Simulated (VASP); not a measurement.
Set up this calculation in VASP 6.6.1, as the native input.

| Quantity | Value |
| --- | --- |
| Task | single point |
| Functional | PBE |
| Potentials or basis | VASP PAW PBE potentials, release 64 (Pr, In_d, Br) |
| Cutoff | 600 eV |
| k mesh | 3 × 3 × 3 |
| Occupations | gaussian, width 0.15 eV |
| Spin | no spin polarisation |
| Dipole correction | no |
| Further INCAR settings | ALGO = Normal; EDIFF = 1e-06; NBANDS = 36 |

The structure of PrInBr4 lies in POSCAR:

```
PrInBr4
1.0
   -4.3595951049      4.3595951049      3.0110706760
    4.3595951049     -4.3595951049      3.0110706760
    4.3595951049      4.3595951049     -3.0110706760
Pr In Br
1 1 4
Direct
    0.5000000000      0.5000000000      0.0000000000
    0.0000000000      0.0000000000      0.0000000000
    0.0000000000      0.3050579572      0.3050579572
    0.0000000000      0.6949420428      0.6949420428
    0.3050579572      0.0000000000      0.3050579572
    0.6949420428      0.0000000000      0.6949420428
```

The cell was generated, and may not be a known phase.

One way to write it, as run:

INCAR

```
PREC = Accurate ; ENCUT = 600
EDIFF = 1E-6 ; ISMEAR = 0
SIGMA = 0.15 ; LREAL = False
LASPH = True ; NELM = 200
ALGO = Normal ; ISIF = 2
LWAVE = False ; LCHARG = False
GGA = PE ; NBANDS = 36
GGA_COMPAT = False ; LMAXMIX = 6
```

KPOINTS

```
Automatic mesh
0
Gamma
  3 3 3
```

Potentials or basis: VASP PAW PBE potentials, release 64 (Pr, In_d, Br).

The run is started by

```bash
$ cat potpaw_PBE.64/Pr/POTCAR potpaw_PBE.64/In_d/POTCAR potpaw_PBE.64/Br/POTCAR > POTCAR
$ mpirun -np 1 vasp_std > vasp.out
```

Results of the run:

* Pressure: 0.6 GPa
* Largest force: 0.080 eV/Å
* Band gap on the k mesh: zero (filled and empty bands overlap)

Caveat: the k points lie up to 0.42 Å⁻¹ apart; spin-orbit coupling is left out, which moves the levels of the heavy elements; the run has no spin polarisation; semilocal functionals describe open f shells poorly, which spoils levels, moments and volumes.

Wall time 5.5 min on 1 thread of Intel Xeon 8481C, on a shared host, peak memory 0.47 GiB.
